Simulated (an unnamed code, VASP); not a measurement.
**LiCaVC6N6 in VASP and in the unnamed code**

```
Li Ca V C N
1.0
     0.00000    5.68147    5.68147
     5.68147    0.00000    5.68147
     5.68147    5.68147    0.00000
Li Ca V C N
1 1 1 6 6
Direct
  0.75000 0.75000 0.75000
  0.50000 0.50000 0.50000
  0.00000 0.00000 0.00000
  0.81615 0.18385 0.18385
  0.18385 0.18385 0.81615
  0.81615 0.18385 0.81615
  0.18385 0.81615 0.81615
  0.81615 0.81615 0.18385
  0.18385 0.81615 0.18385
  0.71313 0.28687 0.28687
  0.28687 0.28687 0.71313
  0.71313 0.28687 0.71313
  0.28687 0.71313 0.71313
  0.71313 0.71313 0.28687
  0.28687 0.71313 0.28687
```

Alike in both runs: functional PBE; k mesh 4 × 4 × 4; occupations gaussian, width 0.1 eV; collinear spin.

The unnamed code relaxed the structure, and its values are those at the end. VASP's run is a single point on that final structure, the one shown.

|  | VASP | unnamed code |
| --- | --- | --- |
| version | VASP 6.6.1 | unnamed code |
| potentials or method | VASP PAW PBE potentials, release 64 (Li_sv, Ca_sv, V_sv, C, N) | scalar-relativistic, plane waves, PAW |
| plane-wave cutoff (eV) | 520 | 420 |
| valence electrons in the cell | 80 | 80 |

VASP gave:

```
gap on the k mesh at the Fermi level (eV)                     : none
rms of the force components (eV/Å)                            : 0.199
net moment per atom (μB)                                      : 0.13
size of the moment on the site where the two differ most (μB) : 1.56
```

**Question.** What did the unnamed code give for the same quantities?

**Answer.** gap on the k mesh at the Fermi level (eV): none; rms of the force components (eV/Å): 0.007; net moment per atom (μB): 0.13; size of the moment on the site where the two differ most (μB): 1.27.

Site moments also hang on the region over which each program counts them. A gap of «none» marks a metal or a gap that the smearing closes. One of these differences is far larger than is usual between the two programs; its cause wasn't traced. The functional is the same, so the differences come from potentials, cutoffs and numerics.

Noted on VASP's run: the cutoff is under 1.25 times that of the potentials, so the pressure is a little rough; the standard files for N, O and F lose accuracy on very short bonds.

Run times:

|  | VASP | unnamed code |
| --- | --- | --- |
| wall time | not given | 262 s |
| run on | 1 core | 1 thread |
| processor | Intel Xeon Platinum 8259CL (Skylake/Cascade Lake) | Arm Neoverse V1 |
| launch command | `mpirun -np 1 vasp_std > vasp.out` | `dft run input.yaml --threads 1 --pin off --max-ram 2560MiB --backend cpu --events-out ev --progress --plain --runs-dir out` |

Each run was timed once on a shared host, so it is rough. The unnamed code's time covers its whole relaxation, of 7 steps. The unnamed code was a development build.
